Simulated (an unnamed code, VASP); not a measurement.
## Two plane-wave programs on MoS2

File INCAR:

```
SYSTEM = MoS2
ALGO = Normal
EDIFF = 1E-6
ENCUT = 520
GGA = PE
ISIF = 2
ISMEAR = 0
IVDW = 12
LASPH = .True.
LCHARG = .False.
LREAL = .False.
LWAVE = .False.
NBANDS = 20
NELM = 80
PREC = Accurate
SIGMA = 0.05
```

The input KPOINTS:

```
k-points
0
Gamma
  12 12 12
  0 0 0
```

POSCAR

```
MoS2
1.0
    1.5528272632      0.8965252384      5.8166389361
   -1.5528272632      0.8965252384      5.8166389361
    0.0000000000     -1.7930504769      5.8166389361
Mo S
1 2
Direct
    0.0000172715      0.0000172715      0.0000172715
    0.7535591261      0.7535591261      0.7535591261
    0.5797236024      0.5797236024      0.5797236024
```

Input for the unnamed code:

```yaml
crystal:
  lattice:
    - [1.5528272632, 0.8965252384, 5.8166389361]
    - [-1.5528272632, 0.8965252384, 5.8166389361]
    - [0.0, -1.7930504769, 5.8166389361]
  atoms:
    - { symbol: Mo, position: [1.72715e-05, 1.72715e-05, 1.72715e-05] }
    - { symbol: S, position: [0.7535591261, 0.7535591261, 0.7535591261] }
    - { symbol: S, position: [0.5797236024, 0.5797236024, 0.5797236024] }
basis:
  ecutwfc: 420
kpoints:
  mp_grid: { grid: [12, 12, 12] }
hamiltonian:
  xc: pbe
  dispersion: d3bj
scf:
  occupations: { method: gaussian, width: 0.05 }
output:
  forces: true
  stress: true
  eigenvalues: true
```

Change from the starting cell: strain -0.015 along x and y, -0.030 along z, atoms carried along.

Alike in both runs: task single point; functional PBE; dispersion D3(BJ); k mesh 12 × 12 × 12; occupations gaussian, width 0.05 eV; no spin polarisation.

```csv
,VASP,unnamed code
version,VASP 6.6.1,unnamed code
potentials or method,"VASP PAW PBE potentials, release 64 (Mo_sv, S)","scalar-relativistic, plane waves, PAW"
plane-wave cutoff (eV),520,420
valence electrons in the cell,26,26
```

```tsv
	VASP	unnamed code	unnamed code less VASP
gap on the k mesh at the Fermi level (eV)	0.69	0.67	-0.020
least direct gap on the mesh (eV)	1.83	1.83	-0.005
pressure (GPa)	10.9	11.1	+0.19
traceless stress, the component that is largest in VASP (GPa)	2.74	2.78	+0.046
rms of the force components (eV/Å)	0.583	0.593	+0.0102
```

Atom by atom the forces differ by 0.010 eV/Å (rms over components).

Time and hardware:

|  | unnamed code | VASP |
| --- | --- | --- |
| wall time | 16 s | not given |
| run on | 2 threads | 1 core |
| processor | Intel Xeon at 2.5 GHz (Skylake/Cascade Lake) | Intel Xeon 6975P-C (Granite Rapids) |
| launch command | `dft run input.yaml --threads 2 --pin off --max-ram 5120MiB --backend cpu --events-out ev --progress --plain --runs-dir out` | `mpirun -np 1 vasp_std > vasp.out` |

Each run was timed once on a shared host, so it is rough. A time includes anything else that the run computed. The unnamed code was a development build. These times show the scale of the cost.
